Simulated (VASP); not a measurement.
**Al3InN4: single point with PBEsol**

The system is Al3InN4.

```
Al N In
1.0
     3.53693    0.00000    0.00000
    -1.76846    3.06307    0.00000
     0.00000    0.00000    8.77291
Al N In
3 4 1
Direct
  0.66667 0.33333 0.21849
  0.66667 0.33333 0.67172
  0.33333 0.66667 0.44230
  0.33333 0.66667 0.20390
  0.33333 0.66667 0.65931
  0.66667 0.33333 0.43440
  0.66667 0.33333 0.90446
  0.33333 0.66667 0.93704
```

| Item | Value |
| --- | --- |
| Program | VASP 6.6.1 |
| Task | single point |
| Functional | PBEsol |
| Potentials or basis | VASP PAW PBE potentials, release 64 (Al, N, In_d) |
| Cutoff | 520 eV |
| k mesh | 6 × 6 × 2 |
| Occupations | fermi-dirac, width 0.05 eV |
| Spin | no spin polarisation |

```json
{
  "Pressure": "-8.0 GPa",
  "Largest force": "0.017 eV/Å",
  "Band gap on the k mesh": "1.74 eV (least direct gap 2.03 eV)"
}
```

Forces in eV/Å, atoms in the order of the input:
```
Al   0.000  0.000 -0.016
Al   0.000  0.000  0.001
Al   0.000  0.000 -0.017
N    0.000  0.000  0.008
N    0.000  0.000  0.004
N    0.000  0.000  0.016
N    0.000  0.000  0.011
In   0.000  0.000 -0.007
```

Stress tensor (GPa, compression positive):
```
-12.10   0.00   0.00
  0.00 -12.10   0.00
  0.00   0.00   0.12
```

Levels at points of the mesh, in eV from the valence-band top:
```tsv
k point	band 19	band 20	band 21	band 22	band 23	band 24
(0.00, 0.00, 0.00)	-0.30	-0.29	-0.29	1.74	2.86	4.79
(0.50, 0.00, 0.00)	-1.31	-0.80	-0.77	3.46	4.44	4.70
(0.00, 0.00, 0.50)	-1.13	-0.33	-0.33	2.68	2.81	4.23
(0.50, 0.00, 0.50)	-1.04	-0.88	-0.83	3.52	4.42	4.58
```

Run time: 60 s on 1 thread of Intel Xeon 8481C, on a shared host, peak memory 0.23 GiB.

Caveat: the stress differs along the axes, from -12 to 0 GPa; the PAW data sets were made with another functional, which shifts forces and pressure a little; spin-orbit coupling is left out, which moves the levels of the heavy elements. A k mesh can miss the band edges.
